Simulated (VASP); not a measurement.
Si4Sn: single point with PBE

Crystal: Si4Sn.

```
Si Sn
1.0
     0.00000    4.63790    4.63790
     4.63790    0.00000    4.63790
     4.63790    4.63790    0.00000
Si Sn
4 1
Direct
  0.41056 0.41056 0.41056
  0.41056 0.41056 0.76832
  0.41056 0.76832 0.41056
  0.76832 0.41056 0.41056
  0.25000 0.25000 0.25000
```

The cell was generated, and may not be a known phase.

```
Program             : VASP 6.6.1
Task                : single point
Functional          : PBE
Potentials or basis : VASP PAW PBE potentials, release 64 (Si, Sn_d)
Cutoff              : 500 eV
k mesh              : 4 × 4 × 4
Occupations         : gaussian, width 0.2 eV
Spin                : no spin polarisation
```

```
Pressure               : -0.1 GPa
Largest force          : 0.031 eV/Å
Band gap on the k mesh : 0.42 eV (least direct gap 0.71 eV)
```

Forces on the atoms (eV/Å):
```
Si  -0.018 -0.018 -0.018
Si   0.018  0.018 -0.018
Si   0.018 -0.018  0.018
Si  -0.018  0.018  0.018
Sn   0.000  0.000  0.000
```

Levels at points of the mesh, in eV from the valence-band top:
```
           k point  band 11  band 12  band 13  band 14  band 15  band 16  band 17  band 18  band 19  band 20
(0.00, 0.00, 0.00)    -2.94    -2.94    -2.94    -0.47    -0.47     0.42     3.69     3.69     3.69     4.64
(0.50, 0.00, 0.00)    -2.70    -2.51    -2.51    -0.28    -0.28     0.60     1.86     1.86     2.02     4.63
(0.50, 0.50, 0.00)    -3.88    -1.84    -1.84    -0.72     0.00     0.71     1.26     1.26     2.70     3.40
```

It took 36 s on 1 thread of Intel Xeon 8481C, with other jobs on the host, peak memory 0.32 GiB.

Caveat: spin-orbit coupling is left out, which moves the levels of the heavy elements. A k mesh can miss the band edges.
